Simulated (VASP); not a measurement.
# Al20SiCl4 in VASP: a series of runs

Al20SiCl4 is run at these levels: PBE; tasks: single point.

All numbers are computed with VASP 6.6.1; they aren't measurements. Logs are shortened: lines on timing, memory, paths and dates and some standing lists are left out, and cuts for length are marked.

**1. The cell of the first run**

The cell holds a slab with vacuum, 25 atoms: a = 5.728 Å, b = 5.728 Å, c = 21.100 Å, α = 90.00°, β = 90.00°, γ = 90.00°.

**2. Single point, PBE**

File INCAR:

```
ALGO = Normal
EDIFF = 1E-6
ENCUT = 400
GGA = PE
GGA_COMPAT = F
ISIF = 2
ISMEAR = 0
LASPH = T
LCHARG = F
LREAL = F
LWAVE = F
NBANDS = 64
NELM = 120
NELMDL = -8
PREC = Accurate
SIGMA = 0.15
```

File KPOINTS:

```
k-points
0
Gamma
  4 4 1
```

File POSCAR:

```
Al20SiCl4
1.0
    5.7275650000      0.0000000000      0.0000000000
    0.0000000000      5.7275650000      0.0000000000
    0.0000000000      0.0000000000     21.1000000000
Al Si Cl
20 1 4
Direct
    0.0000000000      0.0000000000      0.0473933649
    0.4999999127      0.0000000000      0.0473933649
    0.0000000000      0.4999999127      0.0473933649
    0.4999999127      0.4999999127      0.0473933649
    0.2484891922      0.2504514571      0.1447790521
    0.7487546628      0.2515032130      0.1449292417
    0.2502164532      0.7502895209      0.1448870142
    0.7495764780      0.7506896910      0.1452676777
   -0.0015154782      0.0018817770      0.2409107583
    0.4953213102      0.0027208770      0.2410298104
   -0.0016275677      0.4997614169      0.2407160190
    0.4975714811      0.5006848460      0.2410862559
    0.2468274040      0.2561292626      0.3416014692
    0.7516436741      0.2542556916      0.3381868720
    0.2452579761      0.7572467532      0.3377138863
    0.7467431622      0.7516459438      0.3346372512
   -0.0023285637      0.0040669988      0.4387088152
    0.5118576568      0.0026019783      0.4348070616
   -0.0094940869      0.5215104499      0.4399963507
    0.5003695288      0.5133342005      0.4318973934
   -0.0296981352      0.4964968534      0.6136222749
    0.1663382258      0.1405120675      0.5320963507
    0.2902254274      0.5856656363      0.6507277251
   -0.2220315265      0.8020678945      0.6077886730
   -0.1883337858      0.2995484119      0.6840342654
```

Potentials or basis: VASP PAW PBE potentials, release 64 (Al, Si, Cl).

Launch:

```
$ cat potpaw_PBE.64/Al/POTCAR potpaw_PBE.64/Si/POTCAR potpaw_PBE.64/Cl/POTCAR > POTCAR
$ mpirun -np 1 vasp_std > vasp.out
```

OUTCAR:

```text
EDIFF = 1E-6
   ENCUT = 400
   GGA = PE
   ISIF = 2
   ISMEAR = 0
   LASPH = T
   LREAL = F
   NELM = 120
   NELMDL = -8
   PREC = Accurate

 ion  position               nearest neighbor table
   1  0.000  0.000  0.047-   2 2.86   3 2.86   3 2.86   2 2.86   5 2.88   7 2.89   8 2.89   6 2.90

   2  0.500  0.000  0.047-   1 2.86   4 2.86   1 2.86   4 2.86   7 2.89   6 2.89   8 2.89   5 2.89

   3  0.000  0.500  0.047-   1 2.86   4 2.86   1 2.86   4 2.86   5 2.88   6 2.89   7 2.89   8 2.90
[... 20 lines left out ...]
                            12 2.92  10 2.94   9 2.94  19 2.96
  14  0.752  0.254  0.338-  13 2.84  18 2.85  16 2.85  20 2.86  11 2.86  16 2.88   9 2.88  12 2.88
                            13 2.89  10 2.90  17 2.92  19 2.97
  15  0.245  0.757  0.338-  20 2.83   9 2.85  16 2.86  13 2.86  10 2.86  13 2.87  16 2.87  11 2.89
                            12 2.90  18 2.92  17 2.92  19 2.93
  16  0.747  0.752  0.335-  12 2.83  10 2.84   9 2.84  20 2.84  11 2.84  14 2.85  15 2.86  15 2.87
                            14 2.88  18 2.89  19 2.94  17 3.00
  17  0.998  0.004  0.439-  22 2.33  19 2.76  18 2.78  13 2.88  14 2.92  15 2.92  18 2.95  19 2.96
                            16 3.00
  18  0.512  0.003  0.435-  17 2.78  20 2.80  14 2.85  13 2.88  16 2.89  15 2.92  20 2.93  17 2.95
                            22 2.96
  19  0.991  0.522  0.440-  17 2.76  20 2.81  20 2.93  15 2.93  16 2.94  13 2.96  17 2.96  14 2.97

  20  0.500  0.513  0.432-  18 2.80  13 2.81  19 2.81  15 2.83  16 2.84  14 2.86  19 2.93  18 2.93

  21  0.970  0.496  0.614-  23 2.06  24 2.07  25 2.07  22 2.89
  22  0.166  0.141  0.532-  17 2.33  21 2.89  18 2.96
  23  0.290  0.586  0.651-  21 2.06
  24  0.778  0.802  0.608-  21 2.07
  25  0.812  0.300  0.684-  21 2.07

  LATTYP: Found a simple tetragonal cell.
 ALAT       =     5.7275650000
 C/A-ratio  =     3.6839389863

  Lattice vectors:

 A1 = (   5.7275650000,   0.0000000000,   0.0000000000)
 A2 = (   0.0000000000,   5.7275650000,   0.0000000000)
 A3 = (   0.0000000000,   0.0000000000,  21.1000000000)

Analysis of symmetry for initial positions (statically):
=====================================================================
 Subroutine PRICEL returns:
 Original cell was already a primitive cell.

 Routine SETGRP: Setting up the symmetry group for a
 simple tetragonal supercell.

 Subroutine GETGRP returns: Found  1 space group operations
 (whereof  1 operations were pure point group operations)
 out of a pool of 16 trial point group operations.

The static configuration has the point symmetry C_1 .

[... 149 lines left out ...]
   ISIF   =      2    stress and relaxation
   ISYM   =      2    0-nonsym 1-usesym 2-fastsym
   POTIM  = 0.5000    time-step for ionic-motion
   TEBEG  =    0.0;   TEEND  =   0.0 temperature during run
   PSTRESS=    0.0 pullay stress
   NELECT =      92.0000    total number of electrons
   NUPDOWN=      -1.0000    fix difference up-down
   EMIN   =  10.00;   EMAX   =-10.00  energy-range for DOS
   EFERMI =   0.00;   METHOD = LEGACY
   ISMEAR =     0;   SIGMA  =   0.15  broadening in eV -4-tet -1-fermi 0-gaus
   EFERMI_NEDOS =   21; number of points for ismear=-14 and -15
   IALGO  =     38    algorithm
   IMIX   =      4    mixing-type and parameters
     AMIX     =   0.40;   BMIX     =  1.00
     AMIX_MAG =   1.60;   BMIX_MAG =  1.00
  volume/ion in A,a.u.               =      27.69       186.84
  Fermi-wavevector in a.u.,A,eV,Ry     =   0.835468  1.578806  9.496964  0.698007
  Thomas-Fermi vector in A             =   1.949032
   LORBIT       =      0    0 simple, 1 ext, 2 COOP (PROOUT), +10 PAW based schemes
   GGA     = PE    functional components
   LHFCALC =     F    Hartree Fock is set to
   AEXX    =    0.0000 exact exchange contribution
   IVDW    =     0    specifies the selected vdW correction
   LEPSILON=     F    determine dielectric tensor
   LRPA    =     F    only Hartree local field effects (RPA)
 non-spin polarized calculation
 Gauss-broadening in eV      SIGMA  =   0.15
  energy-cutoff  :      400.00
  volume of cell :      692.19
 maximum number of plane-waves:     12620
 NGX is ok and might be reduce to    40
   NGX = 19   NGY = 19   NGZ = 69

 number of electron      91.9999996 magnetization

 Free energy of the ion-electron system (eV)
  ---------------------------------------------------
  ext. energy  EPLUGINS =         0.00000000
  ---------------------------------------------------
  free energy    TOTEN  =       -88.46657077 eV

  energy without entropy =      -88.33531938  energy(sigma->0) =      -88.40094507

 E-fermi :   2.7532     XC(G=0):  -7.2757

 val. band max:        2.7158083525   @ k =   0.0000   0.0000   0.0000
 cond. band min:       2.7922417823   @ k =   0.0000   0.0000   0.0000
 fundamental gap:      0.0764334297
 Fermi energy:         2.7531802330

 k-point     1 :       0.0000    0.0000    0.0000
  band No.  band energies     occupation
      1     -13.9124      2.00000
      2     -13.2978      2.00000
      3     -12.8190      2.00000
      4     -12.7970      2.00000
      5      -8.0127      2.00000
      6      -7.1023      2.00000
[... 599 lines left out ...]
     57       4.4797      0.00000
     58       4.5355      0.00000
 [bands above 58 left out]

------------------------ aborting loop because EDIFF is reached ----------------------------------------

  FORCE on cell =-STRESS in cart. coord.  units (eV):
  Direction    XX          YY          ZZ          XY          YZ          ZX
  --------------------------------------------------------------------------------------
  -------------------------------------------------------------------------------------
  Total       -4.5535357     -4.1410924     -3.5003805      0.0485531     -0.5208793     -0.7305801
  in kB      -10.5399081     -9.5852400     -8.1022069      0.1123841     -1.2056610     -1.6910479
  external PRESSURE =      -9.4091183 kB  Pullay stress =       0.0000000 kB

 VOLUME and BASIS-vectors are now :
 -----------------------------------------------------------------------------
  energy-cutoff  :      400.00
  volume of cell :      692.19
      direct lattice vectors                 reciprocal lattice vectors
     5.727565000  0.000000000  0.000000000     0.174594265  0.000000000  0.000000000
     0.000000000  5.727565000  0.000000000     0.000000000  0.174594265  0.000000000
     0.000000000  0.000000000 21.100000000     0.000000000  0.000000000  0.047393365

 POSITION                                       TOTAL-FORCE (eV/Angst)
 -----------------------------------------------------------------------------------
      0.00000      0.00000      1.00000         0.014136      0.029808      0.061268
      2.86378      0.00000      1.00000        -0.009305     -0.057664      0.042758
      0.00000      2.86378      1.00000        -0.051886     -0.014696      0.025757
      2.86378      2.86378      1.00000         0.050966      0.072083     -0.018882
      1.42324      1.43448      3.05484        -0.005416      0.000020      0.016861
      4.28854      1.44050      3.05801        -0.001470      0.001863      0.020133
[... 17 lines left out ...]
      4.45586      4.59390     12.82434        -0.077076      0.038854     -0.020218
      4.64887      1.71568     14.43312         0.008805      0.007118     -0.057970
 -----------------------------------------------------------------------------------
    total drift:                                0.000027     -0.000037     -0.001778

  FREE ENERGIE OF THE ION-ELECTRON SYSTEM (eV)
  ---------------------------------------------------
  free  energy   TOTEN  =       -88.4665707746 eV

  energy  without entropy=      -88.3353193751  energy(sigma->0) =      -88.40094507
```

stdout:

```text
POSCAR found type information on POSCAR AlSiCl
 POSCAR found :  3 types and      25 ions
 scaLAPACK will be used
 -----------------------------------------------------------------------------
|                                                                             |
|                                                                             |
|     You have a (more or less) 'large supercell' and for larger cells it     |
|     might be more efficient to use real-space projection operators.         |
|     Therefore, try LREAL= Auto in the INCAR file.                           |
|     Mind: For very accurate calculation, you might also keep the            |
|     reciprocal projection scheme (i.e. LREAL=.FALSE.).                      |
|                                                                             |
 -----------------------------------------------------------------------------

 LDA part: xc-table for (Slater+PW92), standard interpolation
 POSCAR, INCAR and KPOINTS ok, starting setup
 FFT: planning ... GRIDC
 FFT: planning ... GRID_SOFT
 FFT: planning ... GRID
 WAVECAR not read
 entering main loop
```

It took 21 min on 1 thread of Oxide Virtual Turin-like, shared host; peak memory 0.59 GiB.

Results:

- Free energy: -88.4666 eV
- Largest force: 0.467 eV/Å
- Band gap on the k mesh: zero (bands 46 and 47 overlap by 0.71 eV)

Forces on the atoms (eV/Å):
```
Al   0.014  0.030  0.061
Al  -0.009 -0.058  0.043
Al  -0.052 -0.015  0.026
Al   0.051  0.072 -0.019
Al  -0.005  0.000  0.017
Al  -0.001  0.002  0.020
Al  -0.001  0.000  0.023
Al   0.004 -0.003  0.024
Al  -0.003  0.007  0.024
Al  -0.007  0.009  0.031
Al  -0.004 -0.004  0.023
Al  -0.003 -0.002  0.030
Al   0.007  0.009  0.049
Al   0.023  0.020  0.040
Al  -0.002  0.020  0.020
Al  -0.005  0.000 -0.011
Al   0.002  0.031  0.080
Al   0.047 -0.012 -0.023
Al   0.012  0.048 -0.035
Al   0.032  0.016  0.022
Si  -0.112  0.077 -0.007
Cl   0.181 -0.286 -0.322
Cl  -0.099 -0.008 -0.039
Cl  -0.077  0.039 -0.020
Cl   0.009  0.007 -0.058
```

Levels at points of the mesh, in eV from the Fermi level:
```tsv
k point	band 44	band 45	band 46	band 47	band 48	band 49
(0.00, 0.00, 0.00)	-1.24	-0.57	-0.46	-0.40	-0.15	-0.04
(0.50, 0.00, 0.00)	-0.94	-0.84	-0.48	-0.13	-0.08	0.24
(0.00, 0.50, 0.00)	-0.94	-0.88	-0.54	-0.14	-0.04	0.13
(0.50, 0.50, 0.00)	0.12	0.27	0.30	0.34	0.38	0.82
```

Caveat: there is no dipole correction, which matters where the two faces differ.

**3. Single point, PBE**

File INCAR:

```
SYSTEM = Al20SiCl4
  PREC = Accurate
  ENCUT = 400
  EDIFF = 1E-6
  ISMEAR = 0
  SIGMA = 0.15
  LREAL = .False.
  LASPH = .True.
  NELM = 120
  ALGO = Normal
  ISIF = 2
  LWAVE = .False.
  LCHARG = .True.
  GGA = PE
  LELF = .True.
  LVHAR = .True.
  NBANDS = 64
  GGA_COMPAT = .False.
  NELMDL = -8
```

File KPOINTS:

```
regular mesh
0
Gamma
  4 4 1
  0 0 0
```

File POSCAR:

```
Al20SiCl4
1.0
    5.7275650000      0.0000000000      0.0000000000
    0.0000000000      5.7275650000      0.0000000000
    0.0000000000      0.0000000000     21.1000000000
Al Si Cl
20 1 4
Direct
    0.0000000000      0.0000000000      0.0473933649
    0.4999999127      0.0000000000      0.0473933649
    0.0000000000      0.4999999127      0.0473933649
    0.4999999127      0.4999999127      0.0473933649
    0.2495069021      0.2497701903      0.1448813744
    0.7484533131      0.2518265615      0.1455300474
    0.2497216531      0.7504882092      0.1452130806
    0.7490275536      0.7504415925      0.1457523697
   -0.0012006848      0.0032088680      0.2404017536
    0.4940694693      0.0032425647      0.2417113744
   -0.0002077672      0.5006979406      0.2410130806
    0.4976575560      0.5010438118      0.2407224645
    0.2413161614      0.2583584822      0.3425856872
    0.7490097450      0.2570088685      0.3383415640
    0.2429423324      0.7595206689      0.3397900000
    0.7478809931      0.7494312155      0.3346719431
   -0.0109477588     -0.0045291498      0.4349500474
    0.5140959553      0.0048203731      0.4357150711
   -0.0258984403      0.5035983005      0.4569823223
    0.4930538545      0.5160377927      0.4298372512
   -0.0429667756      0.5214093598      0.5869681991
    0.2496340068      0.0631505710      0.5215697630
    0.2782409279      0.5791476832      0.6288895735
   -0.2279720963      0.8332767939      0.5936836967
   -0.2035643419      0.3204572973      0.6569137441
```

Potentials or basis: VASP PAW PBE potentials, release 64 (Al, Si, Cl).

Launch:

```
$ cat potpaw_PBE.64/Al/POTCAR potpaw_PBE.64/Si/POTCAR potpaw_PBE.64/Cl/POTCAR > POTCAR
$ mpirun -np 1 vasp_std > vasp.out
```

Run time: 23 min. Hardware: 1 thread of Oxide Virtual Turin-like, shared host; peak memory 0.6 GiB.

It converged, with:

```
Free energy            : -89.4586 eV
Largest force          : 0.365 eV/Å
Band gap on the k mesh : zero (bands 46 and 47 overlap by 0.76 eV)
```

Forces in eV/Å, atoms in the order of the input:
```
Al   0.020  0.007  0.056
Al  -0.025 -0.026  0.068
Al  -0.063  0.008  0.012
Al   0.064  0.027 -0.022
Al   0.002 -0.003  0.019
Al  -0.004  0.002  0.024
Al  -0.001  0.001  0.023
Al  -0.004 -0.001  0.024
Al  -0.001  0.007  0.015
Al  -0.006  0.005  0.031
Al   0.001  0.003  0.020
Al  -0.001  0.002  0.015
Al  -0.017  0.018  0.041
Al  -0.001  0.015  0.037
Al  -0.010  0.010  0.042
Al   0.003 -0.007  0.017
Al  -0.034 -0.033 -0.011
Al  -0.009  0.013  0.060
Al  -0.055 -0.042  0.316
Al  -0.023  0.026  0.009
Si  -0.033  0.076 -0.175
Cl   0.260 -0.222 -0.127
Cl  -0.070  0.006 -0.155
Cl  -0.014  0.040 -0.115
Cl   0.022  0.067 -0.222
```

Levels at points of the mesh, in eV from the Fermi level:
```csv
k point,band 44,band 45,band 46,band 47,band 48,band 49
"(0.00, 0.00, 0.00)",-1.22,-0.95,-0.45,-0.42,-0.34,-0.10
"(0.50, 0.00, 0.00)",-0.84,-0.76,-0.51,-0.16,-0.02,0.16
"(0.00, 0.50, 0.00)",-0.89,-0.85,-0.45,-0.19,-0.02,0.08
"(0.50, 0.50, 0.00)",0.26,0.30,0.34,0.44,0.64,0.86
```

Caveat: there is no dipole correction, which matters where the two faces differ.

The gap in the log of VASP goes by the Fermi energy; the results here count the filled bands.